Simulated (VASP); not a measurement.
Runs of VASP 6.6.1 on LaP. The structure is that of space group Pm-3m (No. 221), or close to it. The cells are those of the table. 

| cell | gap on the mesh (eV) | pressure (GPa) |
| --- | --- | --- |
| a = 3.436 Å, 2 atoms | none | 17.9 |
| a = 3.637 Å, 2 atoms | none | (b) |
| a = 3.381 Å, 2 atoms | none | 25.1 |
| a = 3.642 Å, 2 atoms | none | -0.2 |
| a = 3.542 Å, 2 atoms | none | 7.1 |
| a = 3.490 Å, 2 atoms | none | (a) |

Alike in all rows: task single point; level PBE; potentials or basis VASP PAW PBE potentials, release 64 (La, P); no spin polarisation; k mesh 10 × 10 × 10; cutoff (eV) 500; smearing gaussian 0.05 eV.

Question: Estimate the missing entries.

Answer: (a) 12.0; (b) 0.1.

Caveats: spin-orbit coupling is left out, which moves the levels of the heavy elements; the cell stands under pressure (at least some runs); semilocal functionals underestimate gaps, and a narrow one can read as zero (at least some runs).

A k mesh can miss the band edges, and the runs leave out spin-orbit coupling on La.

A gap of «none» marks levels without a gap at the run's occupations.

Cost: 6 timed runs behind this (PBE single point; inputs of 2 atoms) took 17 to 64 s of wall time each (median 28 s), on one MPI rank of Intel Xeon (Emerald Rapids) or Intel Xeon 8481C. Launch command: `mpirun -np 1 vasp_std > vasp.out`. The hosts were shared with other jobs.
